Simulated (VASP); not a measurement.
# Cu3B (Pmmn) in VASP: single point with PBE

Aim: the single point of Cu3B with PBE.

Everything below comes from runs of VASP 6.6.1. Logs are shortened: lines on timing, memory, paths and dates and some standing lists are left out, and cuts for length are marked.

### Step 1. The cell of the first run

Symmetry: Pmmn, No. 59, orthorhombic system. Conventional cell: a = 5.011 Å, b = 6.182 Å, c = 2.714 Å, α = 90.00°, β = 90.00°, γ = 90.00°. Cu (site symmetry -1) has 4 B at 2.35 to 2.47 Å and 10 Cu at 2.40 to 3.09 Å within 3.1 Å. Within 3.2 Å of Cu (site symmetry mm2) lie 10 Cu at 2.40 to 2.71 Å and 4 B at 2.51 to 3.09 Å. Within 3.1 Å of B (site symmetry mm2) lie 12 Cu at 2.35 to 3.09 Å and 2 B at 2.71 Å.

The cell was generated, and may not be a known phase.

### Step 2. Single point, PBE

Contents of INCAR:

```
PREC = Accurate ; ENCUT = 600
EDIFF = 1E-6 ; ISMEAR = 0
SIGMA = 0.2 ; LREAL = False
LASPH = True ; NELM = 120
ALGO = Normal ; ISIF = 2
LWAVE = False ; LCHARG = False
GGA = PE ; NBANDS = 46
GGA_COMPAT = False
```

Contents of KPOINTS:

```
regular mesh
0
Gamma
  3 3 5
```

Contents of POSCAR:

```
Cu3B
1.0
    5.0110073475      0.0000000000      0.0000000000
    0.0000000000      6.1819944158      0.0000000000
    0.0000000000      0.0000000000      2.7144848433
Cu B
6 2
Direct
    0.7500000000      0.7500000000      0.5000000000
    0.2500000000      0.2500000000      0.5000000000
    0.7500000000      0.2500000000      0.5000000000
    0.2500000000      0.7500000000      0.5000000000
    0.0000000000      0.0000000000     -0.0023015757
    0.5000000000      0.5000000000      1.0023015757
    0.0000000000      0.5000000000      0.0377819192
    0.5000000000      0.0000000000      0.9622180808
```

Potentials or basis: VASP PAW PBE potentials, release 64 (Cu, B).

Launch:

```
$ cat potpaw_PBE.64/Cu/POTCAR potpaw_PBE.64/B/POTCAR > POTCAR
$ mpirun -np 1 vasp_std > vasp.out
```

OUTCAR:

```text
PREC = Accurate
   ENCUT = 600
   EDIFF = 1E-6
   ISMEAR = 0
   LREAL = False
   LASPH = True
   NELM = 120
   ISIF = 2
   GGA = PE

 ion  position               nearest neighbor table
   1  0.750  0.750  0.500-   7 2.35   8 2.35   5 2.40   6 2.40   6 2.41   5 2.41   7 2.47   8 2.47
                             4 2.51   4 2.51
   2  0.250  0.250  0.500-   7 2.35   8 2.35   5 2.40   6 2.40   6 2.41   5 2.41   7 2.47   8 2.47
                             3 2.51   3 2.51
   3  0.750  0.250  0.500-   7 2.35   8 2.35   5 2.40   6 2.40   6 2.41   5 2.41   7 2.47   8 2.47
                             2 2.51   2 2.51
   4  0.250  0.750  0.500-   7 2.35   8 2.35   5 2.40   6 2.40   6 2.41   5 2.41   7 2.47   8 2.47
                             1 2.51   1 2.51
   5  0.000  0.000  0.998-   1 2.40   2 2.40   3 2.40   4 2.40   1 2.41   2 2.41   3 2.41   4 2.41

   6  0.500  0.500  0.002-   1 2.40   2 2.40   3 2.40   4 2.40   1 2.41   2 2.41   3 2.41   4 2.41

   7  0.000  0.500  0.038-   1 2.35   2 2.35   3 2.35   4 2.35   1 2.47   2 2.47   3 2.47   4 2.47

   8  0.500  0.000  0.962-   1 2.35   2 2.35   3 2.35   4 2.35   1 2.47   2 2.47   3 2.47   4 2.47

  LATTYP: Found a simple orthorhombic cell.
 ALAT       =     2.7144848433
 B/A-ratio  =     1.8460251712
 C/A-ratio  =     2.2774098117

  Lattice vectors:

 A1 = (   0.0000000000,   0.0000000000,   2.7144848433)
 A2 = (   5.0110073475,   0.0000000000,   0.0000000000)
 A3 = (   0.0000000000,   6.1819944158,   0.0000000000)

Analysis of symmetry for initial positions (statically):
=====================================================================
 Subroutine PRICEL returns:
 Original cell was already a primitive cell.

 Routine SETGRP: Setting up the symmetry group for a
 simple orthorhombic supercell.

 Subroutine GETGRP returns: Found  8 space group operations
 (whereof  4 operations were pure point group operations)
 out of a pool of  8 trial point group operations.

The static configuration has the point symmetry C_2v.
 The point group associated with its full space group is D_2h.

Analysis of symmetry for dynamics (positions and initial velocities):
=====================================================================
 Subroutine PRICEL returns:
 Original cell was already a primitive cell.

 Routine SETGRP: Setting up the symmetry group for a
 simple orthorhombic supercell.

 Subroutine GETGRP returns: Found  8 space group operations
 (whereof  4 operations were pure point group operations)
 out of a pool of  8 trial point group operations.

The dynamic configuration has the point symmetry C_2v.
 The point group associated with its full space group is D_2h.

 Subroutine INISYM returns: Found  8 space group operations
 (whereof  4 operations are pure point group operations),
 and found     1 'primitive' translations

----------------------------------------------------------------------------------------

                                     Primitive cell

  volume of cell :      84.0894

  direct lattice vectors                    reciprocal lattice vectors
     5.011007347  0.000000000  0.000000000     0.199560673  0.000000000  0.000000000
     0.000000000  6.181994416  0.000000000     0.000000000  0.161760094  0.000000000
     0.000000000  0.000000000  2.714484843     0.000000000  0.000000000  0.368394026

  length of vectors
     5.011007347  6.181994416  2.714484843     0.199560673  0.161760094  0.368394026

  position of ions in fractional coordinates (direct lattice)
     0.750000000  0.750000000  0.500000000
     0.250000000  0.250000000  0.500000000
     0.750000000  0.250000000  0.500000000
     0.250000000  0.750000000  0.500000000
     0.000000000  0.000000000  0.997698424
     0.500000000  0.500000000  0.002301576
     0.000000000  0.500000000  0.037781919
     0.500000000  0.000000000  0.962218081

  ion indices of the primitive-cell ions
   primitive index   ion index
                 1           1
                 2           2
                 3           3
                 4           4
                 5           5
                 6           6
                 7           7
                 8           8

----------------------------------------------------------------------------------------

 KPOINTS: regular mesh

Automatic generation of k-mesh.
 Grid dimensions read from file:
 generate k-points for:    3    3    5

 Generating k-lattice:

  Cartesian coordinates                     Fractional coordinates (reciprocal lattice)
     0.066520224  0.000000000  0.000000000     0.333333333  0.000000000  0.000000000
     0.000000000  0.053920031  0.000000000     0.000000000  0.333333333  0.000000000
     0.000000000  0.000000000  0.073678805     0.000000000  0.000000000  0.200000000

  Length of vectors
     0.066520224  0.053920031  0.073678805

  Shift w.r.t. Gamma in fractional coordinates (k-lattice)
     0.000000000  0.000000000  0.000000000

 Subroutine IBZKPT returns following result:
 ===========================================

 Found     12 irreducible k-points:

 Following reciprocal coordinates:
            Coordinates               Weight
  0.000000  0.000000  0.000000      1.000000
  0.333333  0.000000  0.000000      2.000000
  0.000000  0.333333  0.000000      2.000000
  0.333333  0.333333  0.000000      4.000000
  0.000000  0.000000  0.200000      2.000000
  0.333333  0.000000  0.200000      4.000000
  0.000000  0.333333  0.200000      4.000000
  0.333333  0.333333  0.200000      8.000000
  0.000000  0.000000  0.400000      2.000000
  0.333333  0.000000  0.400000      4.000000
  0.000000  0.333333  0.400000      4.000000
  0.333333  0.333333  0.400000      8.000000
   k-points           NKPTS =     12   k-points in BZ     NKDIM =     12   number of bands    NBANDS=     46
   number of dos      NEDOS =    301   number of ions     NIONS =      8
   total plane-waves  NPLWV =  48000
   dimension x,y,z NGX =    40 NGY =   50 NGZ =   24
   dimension x,y,z NGXF=    80 NGYF=  100 NGZF=   48
   ions per type =               6   2
   NGX,Y,Z   is equivalent  to a cutoff of  13.27, 13.45, 14.70 a.u.
   NGXF,Y,Z  is equivalent  to a cutoff of  26.54, 26.89, 29.40 a.u.
 SYSTEM =  unknown system
   PREC   = accura    normal or accurate (medium, high low for compatibility)
   ISTART =      0    job   : 0-new  1-cont  2-samecut
   ICHARG =      2    charge: 1-file 2-atom 10-const
   ISPIN  =      1    spin polarized calculation?
   LNONCOLLINEAR =      F non collinear calculations
   LSORBIT =      F    spin-orbit coupling
   LASPH  =      T    aspherical Exc in radial PAW
   ENCUT  =  600.0 eV  44.10 Ry    6.64 a.u.  10.01 12.35  5.42*2*pi/ulx,y,z
   NELM   =    120;   NELMIN=  2; NELMDL= -5     # of ELM steps
   EDIFF  = 0.1E-05   stopping-criterion for ELM
   LREAL  =      F    real-space projection
   EDIFFG = 0.1E-04   stopping-criterion for IOM
   NSW    =      0    number of steps for IOM
   IBRION =     -1    ionic relax: 0-MD 1-quasi-New 2-CG
   NFREE  =      0    steps in history (QN), initial steepest desc. (CG)
   ISIF   =      2    stress and relaxation
   ISYM   =      2    0-nonsym 1-usesym 2-fastsym
   POTIM  = 0.5000    time-step for ionic-motion
   TEBEG  =    0.0;   TEEND  =   0.0 temperature during run
   PSTRESS=    0.0 pullay stress
   NELECT =      72.0000    total number of electrons
   NUPDOWN=      -1.0000    fix difference up-down
   EMIN   =  10.00;   EMAX   =-10.00  energy-range for DOS
   EFERMI =   0.00;   METHOD = LEGACY
   ISMEAR =     0;   SIGMA  =   0.20  broadening in eV -4-tet -1-fermi 0-gaus
   EFERMI_NEDOS =   21; number of points for ismear=-14 and -15
   IALGO  =     38    algorithm
   IMIX   =      4    mixing-type and parameters
     AMIX     =   0.40;   BMIX     =  1.00
     AMIX_MAG =   1.60;   BMIX_MAG =  1.00
  volume/ion in A,a.u.               =      10.51        70.93
  Fermi-wavevector in a.u.,A,eV,Ry     =   1.554552  2.937678 32.880281  2.416633
  Thomas-Fermi vector in A             =   2.658622
   LORBIT       =      0    0 simple, 1 ext, 2 COOP (PROOUT), +10 PAW based schemes
   GGA     = PE    functional components
   LHFCALC =     F    Hartree Fock is set to
   AEXX    =    0.0000 exact exchange contribution
   IVDW    =     0    specifies the selected vdW correction
   LEPSILON=     F    determine dielectric tensor
   LRPA    =     F    only Hartree local field effects (RPA)
 non-spin polarized calculation
 Gauss-broadening in eV      SIGMA  =   0.20
  energy-cutoff  :      600.00
  volume of cell :       84.09
 maximum number of plane-waves:      2838
   NGX = 21   NGY = 25   NGZ = 11

 number of electron      72.0000042 magnetization

 Free energy of the ion-electron system (eV)
  ---------------------------------------------------
  ext. energy  EPLUGINS =         0.00000000
  ---------------------------------------------------
  free energy    TOTEN  =       -32.33037251 eV

  energy without entropy =      -32.32018512  energy(sigma->0) =      -32.32527881

 E-fermi :   7.7757     XC(G=0): -12.7461

 val. band max:        7.6626832668   @ k =   0.0000   0.3333   0.4000
 cond. band min:       8.2599250272   @ k =   0.3333   0.0000   0.4000
 fundamental gap:      0.5972417605
 Fermi energy:         7.7756586389

 k-point     1 :       0.0000    0.0000    0.0000
  band No.  band energies     occupation
      1      -3.3568      2.00000
      2      -0.7077      2.00000
      3       0.6462      2.00000
      4       1.7592      2.00000
      5       1.8176      2.00000
      6       2.6537      2.00000
[... 38 lines left out ...]
     45      16.9137      0.00000
     46      17.6526      0.00000

 k-point     2 :       0.3333    0.0000    0.0000
  band No.  band energies     occupation
      1      -2.7493      2.00000
      2      -1.2623      2.00000
      3       0.8576      2.00000
      4       1.2056      2.00000
      5       1.5296      2.00000
      6       2.4304      2.00000
[... 482 lines left out ...]
 k-point    12 :       0.3333    0.3333    0.4000
  band No.  band energies     occupation
      1       0.2376      2.00000
      2       0.6288      2.00000
      3       2.2451      2.00000
      4       2.4669      2.00000
      5       2.6406      2.00000
      6       2.6967      2.00000
[... 38 lines left out ...]
     45      14.4704      0.00000
     46      14.9770      0.00000

------------------------ aborting loop because EDIFF is reached ----------------------------------------

  FORCE on cell =-STRESS in cart. coord.  units (eV):
  Direction    XX          YY          ZZ          XY          YZ          ZX
  --------------------------------------------------------------------------------------
  -------------------------------------------------------------------------------------
  Total        0.1704057      0.0794072      0.2441789      0.0000000      0.0000000      0.0000000
  in kB        3.2467855      1.5129674      4.6524058      0.0000000      0.0000000      0.0000000
  external PRESSURE =       3.1373862 kB  Pullay stress =       0.0000000 kB

 VOLUME and BASIS-vectors are now :
 -----------------------------------------------------------------------------
  energy-cutoff  :      600.00
  volume of cell :       84.09
      direct lattice vectors                 reciprocal lattice vectors
     5.011007347  0.000000000  0.000000000     0.199560673  0.000000000  0.000000000
     0.000000000  6.181994416  0.000000000     0.000000000  0.161760094  0.000000000
     0.000000000  0.000000000  2.714484843     0.000000000  0.000000000  0.368394026

 POSITION                                       TOTAL-FORCE (eV/Angst)
 -----------------------------------------------------------------------------------
      3.75826      4.63650      1.35724        -0.000000     -0.000000      0.000000
      1.25275      1.54550      1.35724        -0.000000      0.000000     -0.000000
      3.75826      1.54550      1.35724         0.000000      0.000000     -0.000000
      1.25275      4.63650      1.35724         0.000000     -0.000000     -0.000000
      0.00000      0.00000      2.70824         0.000000      0.000000      0.007071
      2.50550      3.09100      0.00625         0.000000      0.000000     -0.007071
      0.00000      3.09100      0.10256         0.000000      0.000000     -0.045330
      2.50550      0.00000      2.61193         0.000000      0.000000      0.045330
 -----------------------------------------------------------------------------------
    total drift:                                0.000000      0.000000      0.000000

  FREE ENERGIE OF THE ION-ELECTRON SYSTEM (eV)
  ---------------------------------------------------
  free  energy   TOTEN  =       -32.3303725138 eV

  energy  without entropy=      -32.3201851156  energy(sigma->0) =      -32.32527881
```

Run time: 69 s. Hardware: 1 thread of Intel Xeon 8481C, shared host; peak memory 0.22 GiB.

Results:

```
Free energy            : -32.3304 eV
Pressure               : 0.3 GPa
Largest force          : 0.045 eV/Å
Band gap on the k mesh : zero (bands 36 and 37 overlap by 1.44 eV)
```

Forces in eV/Å, atoms in the order of the input:
```
Cu   0.000  0.000  0.000
Cu   0.000  0.000  0.000
Cu   0.000  0.000  0.000
Cu   0.000  0.000  0.000
Cu   0.000  0.000  0.007
Cu   0.000  0.000 -0.007
B    0.000  0.000 -0.045
B    0.000  0.000  0.045
```

Caveat: the k points lie up to 0.46 Å⁻¹ apart, too coarse for converged energies and pressures of a metal.

The gap in the log of VASP goes by the Fermi energy; the results here count the filled bands.